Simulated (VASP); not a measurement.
Input of a VASP 6.6.1 run:

The input INCAR:

```
ALGO     = Normal         # electronic algorithm
EDIFF    = 1E-6           # SCF threshold, eV
ENCUT    = 500            # plane-wave cutoff, eV
GGA      = PE             # functional
GGA_COMPAT= F            
ISIF     = 2              # what is computed and relaxed
ISMEAR   = 0              # smearing method
LASPH    = T              # aspherical terms in the spheres
LCHARG   = F              # write CHGCAR
LREAL    = F              # projectors in reciprocal space
LWAVE    = F              # write WAVECAR
NBANDS   = 17             # bands
NELM     = 120            # most SCF steps
PREC     = Accurate       # precision mode
SIGMA    = 0.02           # smearing width, eV
```

File KPOINTS:

```
k-points
0
Gamma
  8 8 8
```

Contents of POSCAR:

```
TePb
1.0
    0.0000000000      3.2849855072      3.2849855072
    3.2849855072      0.0000000000      3.2849855072
    3.2849855072      3.2849855072      0.0000000000
Pb Te
1 1
Direct
    0.0000000000      0.0000000000      0.0000000000
    0.5000000000      0.5000000000      0.5000000000
```

Potentials or basis: VASP PAW PBE potentials, release 64 (Pb_d, Te).

Command:

```sh
$ cat potpaw_PBE.64/Pb_d/POTCAR potpaw_PBE.64/Te/POTCAR > POTCAR
$ mpirun -np 1 vasp_std > vasp.out
```

Task: What does it give for the pressure?

Result: -0.1 GPa.

Task: Predict the band gap on the k mesh.

Result: 0.83 eV.

Caveat: spin-orbit coupling is left out, which moves the levels of the heavy elements. A k mesh can miss the band edges.

The PBE single point behind this (2 atoms in its input) took 36 s on one MPI rank of Intel Xeon 8481C. The host was shared with other jobs.
